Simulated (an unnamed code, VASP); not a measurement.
# Tl: VASP beside the unnamed code

Contents of INCAR:

```
SYSTEM = Tl
PREC = Accurate
ENCUT = 520
EDIFF = 1E-7
ISMEAR = -1
SIGMA = 0.08
LREAL = .False.
LASPH = .True.
NELM = 100
ALGO = Normal
ISIF = 2
LWAVE = .False.
LCHARG = .False.
GGA = PE
NBANDS = 20
```

The input KPOINTS:

```
regular mesh
0
Gamma
  13 13 13
  0 0 0
```

POSCAR

```
Tl
1.0
   -2.8720874194      2.8720874194      1.5356604182
    2.8720874194     -2.8720874194      1.5356604182
    2.8720874194      2.8720874194     -1.5356604182
Tl
2
Direct
   -0.3750000000     -0.1250000000     -0.2500000000
    0.3750000000      0.1250000000      0.2500000000
```

Input for the unnamed code:

```yaml
crystal:
  lattice:
    - [-2.8720874194, 2.8720874194, 1.5356604182]
    - [2.8720874194, -2.8720874194, 1.5356604182]
    - [2.8720874194, 2.8720874194, -1.5356604182]
  atoms:
    - { symbol: Tl, position: [-0.375, -0.125, -0.25] }
    - { symbol: Tl, position: [0.375, 0.125, 0.25] }
kpoints:
  mp_grid: { grid: [13, 13, 13] }
scf:
  occupations: { method: fermi_dirac, width: 0.08 }
hamiltonian:
  xc: pbe
  pseudopotentials: { kind: all_electron, lapw: { basis_error: 0.001 } }
output:
  forces: true
  stress: true
  eigenvalues: true
  populations: true
```

Change from the starting cell: volume scaled by 0.76, LAPW.

Alike in both runs: task single point; functional PBE; k mesh 13 × 13 × 13; occupations fermi-dirac, width 0.08 eV; no spin polarisation.

|  | VASP | unnamed code |
| --- | --- | --- |
| version | VASP 6.6.1 | unnamed code |
| potentials or method | VASP PAW PBE potentials, release 64 (Tl_d), cutoff 520 eV | all-electron LAPW, scalar-relativistic |

```tsv
	VASP	unnamed code	unnamed code less VASP
pressure (GPa)	13.2	13.3	+0.07
traceless stress, the component that is largest in VASP (GPa)	-0.14	-0.13	+0.005
```

The unnamed code ran all-electron here, and VASP with PAW potentials.

Spin-orbit coupling is off throughout.

Run times:

- unnamed code: 94 s of wall time on 1 thread of an Arm Neoverse V1, started by `dft run input.yaml --threads 1 --pin off --max-ram 2048MiB --backend cpu --events-out ev --progress --plain --runs-dir out`.

Each run was timed once on a shared host, so it is rough. A time includes anything else that the run computed. The unnamed code was a development build. These times show the scale of the cost.
